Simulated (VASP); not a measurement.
# SnSe (Fm-3m) in VASP: G0W0 quasiparticle levels with PBEsol

Aim: the G0W0 quasiparticle levels of SnSe with PBEsol.

Everything below comes from runs of VASP 6.6.1. Logs are shortened: lines on timing, memory, paths and dates and some standing lists are left out, and cuts for length are marked.

### Step 1. The cell of the first run

Symmetry: Fm-3m, No. 225, cubic system. Conventional cell: a = 6.020 Å, b = 6.020 Å, c = 6.020 Å, α = 90.00°, β = 90.00°, γ = 90.00°. Sn (site symmetry m-3m) has 6 Se at 3.01 Å within 4.0 Å. Within 4.0 Å of Se (site symmetry m-3m) lie 6 Sn at 3.01 Å.

### Step 2. G0W0 quasiparticle levels, PBEsol

The input, POSCAR:

```
SnSe
1.0
    0.0000000000      3.0100000000      3.0100000000
    3.0100000000      0.0000000000      3.0100000000
    3.0100000000      3.0100000000      0.0000000000
Sn Se
1 1
Direct
    0.0000000000      0.0000000000      0.0000000000
    0.5000000000      0.5000000000      0.5000000000
```

The input, INCAR.step1:

```
SYSTEM = SnSe
PREC = Accurate
ENCUT = 500
EDIFF = 1E-8
ISMEAR = 0
SIGMA = 0.01
LREAL = .False.
LASPH = .True.
NELM = 60
ALGO = Normal
LWAVE = .True.
LCHARG = .False.
GGA = PS
```

The input, INCAR.step2:

```
SYSTEM = SnSe
PREC = Accurate
ENCUT = 500
EDIFF = 1E-8
ISMEAR = 0
SIGMA = 0.01
LREAL = .False.
LASPH = .True.
NELM = 1
ALGO = Exact
LWAVE = .True.
LCHARG = .False.
GGA = PS
NBANDS = 50
LOPTICS = .True.
ISTART = 1
```

The input, INCAR.step3:

```
SYSTEM = SnSe
PREC = Accurate
ENCUT = 500
EDIFF = 1E-8
ISMEAR = 0
SIGMA = 0.01
LREAL = .False.
LASPH = .True.
ALGO = EVGW0
LWAVE = .False.
LCHARG = .False.
GGA = PS
NELMGW = 1
NBANDS = 50
ENCUTGW = 80.0
NOMEGA = 48
PRECFOCK = Fast
ISTART = 1
NBANDSGW = 18
```

The input, KPOINTS:

```
regular mesh
0
Gamma
  4 4 4
  0 0 0
```

Potentials or basis: VASP PAW PBE potentials, release 64 (Sn_d_GW, Se_GW).

The run is started by

```bash
cat potpaw_PBE.64/Sn_d_GW/POTCAR potpaw_PBE.64/Se_GW/POTCAR > POTCAR
cp INCAR.step1 INCAR
mpirun -np 1 vasp_std > vasp.out
cp INCAR.step2 INCAR
mpirun -np 1 vasp_std > vasp.out
cp INCAR.step3 INCAR
mpirun -np 1 vasp_std > vasp.out
```

OUTCAR:

```text
SYSTEM = SnSe
   PREC = Accurate
   ENCUT = 500
   EDIFF = 1E-8
   ISMEAR = 0
   LREAL = .False.
   LASPH = .True.
   GGA = PS
   NELMGW = 1
   ENCUTGW = 80.0
   PRECFOCK = Fast
   ISTART = 1

 ion  position               nearest neighbor table
   1  0.000  0.000  0.000-
   2  0.500  0.500  0.500-

  LATTYP: Found a face centered cubic cell.
 ALAT       =     6.0200000000

  Lattice vectors:

 A1 = (   0.0000000000,   3.0100000000,   3.0100000000)
 A2 = (   3.0100000000,   0.0000000000,   3.0100000000)
 A3 = (   3.0100000000,   3.0100000000,   0.0000000000)

Analysis of symmetry for initial positions (statically):
=====================================================================
 Subroutine PRICEL returns:
 Original cell was already a primitive cell.

 Routine SETGRP: Setting up the symmetry group for a
 face centered cubic supercell.

 Subroutine GETGRP returns: Found 48 space group operations
 (whereof 48 operations were pure point group operations)
 out of a pool of 48 trial point group operations.

The static configuration has the point symmetry O_h .

Analysis of symmetry for dynamics (positions and initial velocities):
=====================================================================
 Subroutine PRICEL returns:
 Original cell was already a primitive cell.

 Routine SETGRP: Setting up the symmetry group for a
 face centered cubic supercell.

 Subroutine GETGRP returns: Found 48 space group operations
 (whereof 48 operations were pure point group operations)
 out of a pool of 48 trial point group operations.

The dynamic configuration has the point symmetry O_h .

 Subroutine INISYM returns: Found 48 space group operations
 (whereof 48 operations are pure point group operations),
 and found     1 'primitive' translations

----------------------------------------------------------------------------------------

                                     Primitive cell

  volume of cell :      54.5418

  direct lattice vectors                    reciprocal lattice vectors
[... 41 lines left out ...]

 Following reciprocal coordinates:
            Coordinates               Weight
  0.000000  0.000000  0.000000      1.000000
  0.250000  0.000000  0.000000      8.000000
  0.500000  0.000000  0.000000      4.000000
  0.250000  0.250000  0.000000      6.000000
  0.500000  0.250000  0.000000     24.000000
 -0.250000  0.250000  0.000000     12.000000
  0.500000  0.500000  0.000000      3.000000
 -0.250000  0.500000  0.250000      6.000000
   k-points           NKPTS =      8   k-points in BZ     NKDIM =     64   number of bands    NBANDS=     50
   number of dos      NEDOS =    301   number of ions     NIONS =      2
   total plane-waves  NPLWV =  32768
   dimension x,y,z NGX =    32 NGY =   32 NGZ =   32
   dimension x,y,z NGXF=    64 NGYF=   64 NGZF=   64
   ions per type =               1   1
   NGX,Y,Z   is equivalent  to a cutoff of  12.50, 12.50, 12.50 a.u.
   NGXF,Y,Z  is equivalent  to a cutoff of  24.99, 24.99, 24.99 a.u.
 SYSTEM =  SnSe
   PREC   = accura    normal or accurate (medium, high low for compatibility)
   ISTART =      1    job   : 0-new  1-cont  2-samecut
   ICHARG =      0    charge: 1-file 2-atom 10-const
   ISPIN  =      1    spin polarized calculation?
   LNONCOLLINEAR =      F non collinear calculations
   LSORBIT =      F    spin-orbit coupling
   LASPH  =      T    aspherical Exc in radial PAW
   ENCUT  =  500.0 eV  36.75 Ry    6.06 a.u.   7.76  7.76  7.76*2*pi/ulx,y,z
   NELM   =     60;   NELMIN=  2; NELMDL=  0     # of ELM steps
   EDIFF  = 0.1E-07   stopping-criterion for ELM
   LREAL  =      F    real-space projection
   EDIFFG = 0.1E-06   stopping-criterion for IOM
   NSW    =      0    number of steps for IOM
   IBRION =     -1    ionic relax: 0-MD 1-quasi-New 2-CG
   NFREE  =      0    steps in history (QN), initial steepest desc. (CG)
   ISIF   =      0    stress and relaxation
   ISYM   =      3    0-nonsym 1-usesym 2-fastsym
   POTIM  = 0.5000    time-step for ionic-motion
   TEBEG  =    0.0;   TEEND  =   0.0 temperature during run
   PSTRESS=    0.0 pullay stress
   NELECT =      20.0000    total number of electrons
   NUPDOWN=      -1.0000    fix difference up-down
   EMIN   =  10.00;   EMAX   =-10.00  energy-range for DOS
   EFERMI =   0.00;   METHOD = LEGACY
   ISMEAR =     0;   SIGMA  =   0.01  broadening in eV -4-tet -1-fermi 0-gaus
   EFERMI_NEDOS =   21; number of points for ismear=-14 and -15
   IALGO  =     38    algorithm
   IMIX   =      4    mixing-type and parameters
     AMIX     =   0.40;   BMIX     =  1.00
     AMIX_MAG =   1.60;   BMIX_MAG =  1.00
  volume/ion in A,a.u.               =      27.27       184.03
  Fermi-wavevector in a.u.,A,eV,Ry     =   1.171768  2.214321 18.681350  1.373040
  Thomas-Fermi vector in A             =   2.308207
   LORBIT       =      0    0 simple, 1 ext, 2 COOP (PROOUT), +10 PAW based schemes
   GGA     = PS    functional components
   LHFCALC =     T    Hartree Fock is set to
   PRECFOCK=fast      Normal, Fast or Accurate (Low or Medium for compatibility)
   ENCUT4O =  -1.0   cutoff for four orbital integrals eV
   NKREDX  =     1    reduce k-point grid by
   NKREDY  =     1    reduce k-point grid by
   NKREDZ  =     1    reduce k-point grid by
   AEXX    =    1.0000 exact exchange contribution
   HFSCREEN=    0.0000 screening length (either q_TF or 0.3 A-1)
   HFSCREENC=   0.0000 screening length for correlation (either q_TF or 0.3 A-1)
   ENCUTFOCK=  -1.0 apply spherical cutoff to Coloumb kernel
   IVDW    =     0    specifies the selected vdW correction
   LEPSILON=     F    determine dielectric tensor
   LRPA    =     F    only Hartree local field effects (RPA)
   LRPAFORCE           =     F    calculate RPA forces
   ENCUTGW             =  80.0    cutoff for response function in eV
   ENCUTGWSOFT         =  64.0    soft cutoff for Coulomb kernel in GW response function in eV
   ENCUTLF             =  -1.0    cutoff for local field effects
   NELMGW              =     1    number of iterations in solving QP/BSE equation
   NELMHF              =     1    number of iterations in the inner HF iteration
   NKREDLFX            =     1    NKREDLFY  =   1   NKREDLFZ  =   1
 non-spin polarized calculation
 Gauss-broadening in eV      SIGMA  =   0.01
  energy-cutoff  :      500.00
  volume of cell :       54.54
 maximum number of plane-waves:      1411
 NGX is ok and might be reduce to    32
  NGX = 18; NGY = 18; NGZ = 18
   NGX = 15   NGY = 15   NGZ = 15
 maximum number of plane-waves:       100
 NGX is ok and might be reduce to    14

 QP shifts <psi_nk| G(iteration)W_0 |psi_nk>: iteration 1
 for sc-GW calculations column KS-energies equals QP-energies in previous step
 and V_xc(KS)=  KS-energies - (<T + V_ion + V_H > + <T+V_H+V_ion>^1  + <V_x>^1)

 k-point   1 :       0.0000    0.0000    0.0000
  band No.  KS-energies  QP-energies   sigma(KS)   V_xc(KS)     V^pw_x(r,r')   Z            occupation Imag(sigma)

      1     -17.2892     -19.1800     -20.4064     -17.4615     -27.0435       0.6420       2.0000       0.5115
      2     -17.2892     -19.1800     -20.4064     -17.4615     -27.0435       0.6420       2.0000       0.5115
      3     -17.2892     -19.1800     -20.4064     -17.4615     -27.0435       0.6420       2.0000       0.5115
      4     -17.2892     -19.1800     -20.4064     -17.4615     -27.0435       0.6420       2.0000       0.5115
      5     -17.2892     -19.1800     -20.4064     -17.4615     -27.0435       0.6420       2.0000       0.5115
      6      -9.6819      -9.4349     -11.6751     -12.0820     -19.3822       0.6070       2.0000       1.3351
[... 151 lines left out ...]
      4     -17.2832     -19.1759     -20.4055     -17.4614     -27.0261       0.6429       2.0000       0.5034
      5     -17.2708     -19.1800     -20.4264     -17.4787     -27.0414       0.6477       2.0000       0.4958
      6      -8.4486      -8.1921     -12.5587     -12.9699     -19.7364       0.6236       2.0000       1.0509
[... 10 lines left out ...]
     17      16.9762      17.4036      -9.0146      -9.5918      -3.5352       0.7403       0.0000      -0.7063
     18      17.1312      17.9321      -9.5444     -10.5660      -4.1729       0.7839       0.0000      -0.8488
```

OUTCAR.step1:

```text
SYSTEM = SnSe
   PREC = Accurate
   ENCUT = 500
   EDIFF = 1E-8
   ISMEAR = 0
   LREAL = .False.
   LASPH = .True.
[... 338 lines left out ...]
      0.00000      0.00000      0.00000        -0.000000     -0.000000      0.000000
      3.01000      3.01000      3.01000         0.000000      0.000000     -0.000000
 -----------------------------------------------------------------------------------
    total drift:                                0.000000     -0.000000     -0.000000

  FREE ENERGIE OF THE ION-ELECTRON SYSTEM (eV)
  ---------------------------------------------------
  free  energy   TOTEN  =        -9.0351512129 eV

  energy  without entropy=       -9.0351512129  energy(sigma->0) =       -9.03515121
```

OUTCAR.step2:

```text
SYSTEM = SnSe
   PREC = Accurate
   ENCUT = 500
   EDIFF = 1E-8
[... 738 lines left out ...]
  --------------------------------------------------------------------------------------------------------------
     0.00000    25.59299    25.59299    25.59299    -0.00000    -0.00000     0.00000
     0.75553    -1.09726    -1.09726    -1.09726     0.00000     0.00000    -0.00000
     1.51107    21.00566    21.00566    21.00566     0.00000    -0.00000    -0.00000
     2.26660    21.85888    21.85888    21.85888    -0.00000    -0.00000     0.00000
     3.02213    10.72191    10.72191    10.72191     0.00000    -0.00000    -0.00000
     3.77767    -4.71614    -4.71614    -4.71614    -0.00000     0.00000     0.00000
[... 92 lines left out ...]
    74.04225     0.88838     0.88838     0.88838     0.00000     0.00000     0.00000
    74.79778     0.89201     0.89201     0.89201     0.00000     0.00000     0.00000
```

Run time: 3.6 min. Hardware: 1 thread of Intel Xeon Platinum 8259CL at 2.50GHz (Skylake/Cascade Lake), shared host; peak memory 0.6 GiB.

What came out:

```yaml
Quasiparticle_gap: 0.85 eV
Least_direct_quasiparticle_gap: 0.85 eV
Band_gap_of_the_starting_levels_on_the_mesh: 0.63 eV
Least_direct_gap_of_the_starting_levels_on_the_mesh: 0.63 eV
```

Caveat: the k points lie up to 0.45 Å⁻¹ apart; bands, screening cutoff and mesh are small and nothing is extrapolated, so the quasiparticle values aren't converged; spin-orbit coupling is left out, which moves the levels of the heavy elements.
